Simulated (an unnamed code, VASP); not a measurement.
## One calculation of PtI3, two programs

```
Pt I
1.0
    -3.38572    3.38572    3.38572
     3.38572   -3.38572    3.38572
     3.38572    3.38572   -3.38572
Pt I
1 3
Cartesian
  0.0000 0.0000 0.0000
  3.3857 0.0000 0.0000
  0.0000 3.3857 0.0000
  0.0000 0.0000 3.3857
```

Alike in both runs: task relaxation of cell and atoms; functional PBE; k mesh 4 × 4 × 4; occupations gaussian, width 0.1 eV; no spin polarisation.

|  | VASP | unnamed code |
| --- | --- | --- |
| version | VASP 6.6.1 | unnamed code |
| potentials or method | VASP PAW PBE potentials, release 64 (Pt, I) | scalar-relativistic, plane waves, PAW |
| plane-wave cutoff (eV) | 500 | 420 |
| valence electrons in the cell | 31 | 69 |

```tsv
	VASP	unnamed code	unnamed code less VASP
gap on the k mesh at the Fermi level, each at its own relaxed structure (eV)	none	none	-
relaxed volume (Å³/atom)	31.79	31.75	-0.041
relaxed length of the cell vector where the two differ most in proportion (Å)	5.487	5.484	-0.0024
```

A gap of «none» marks a metal or a gap that the smearing closes. VASP's potentials hold 31 valence electrons a cell and the unnamed code's 69, so a difference there can come from the potentials and not from the codes.

Spin-orbit coupling is off throughout. Noted on VASP's run: the volume moved by over 15 %.

Run times:

|  | VASP | unnamed code |
| --- | --- | --- |
| wall time | not given | 34 s |
| run on | 1 core | 1 thread |
| processor | Intel Xeon (Emerald Rapids) | Arm Neoverse N1 |
| launch command | `mpirun -np 1 vasp_std > vasp.out` | `dft run input.yaml --threads 1 --pin off --max-ram 2048MiB --backend cpu --events-out ev --progress --plain --runs-dir out` |

Each time is that of a single run on a shared host, so it is rough. The unnamed code's time covers its whole relaxation, of 5 steps. The unnamed code was a development build. These times show the scale of the cost.
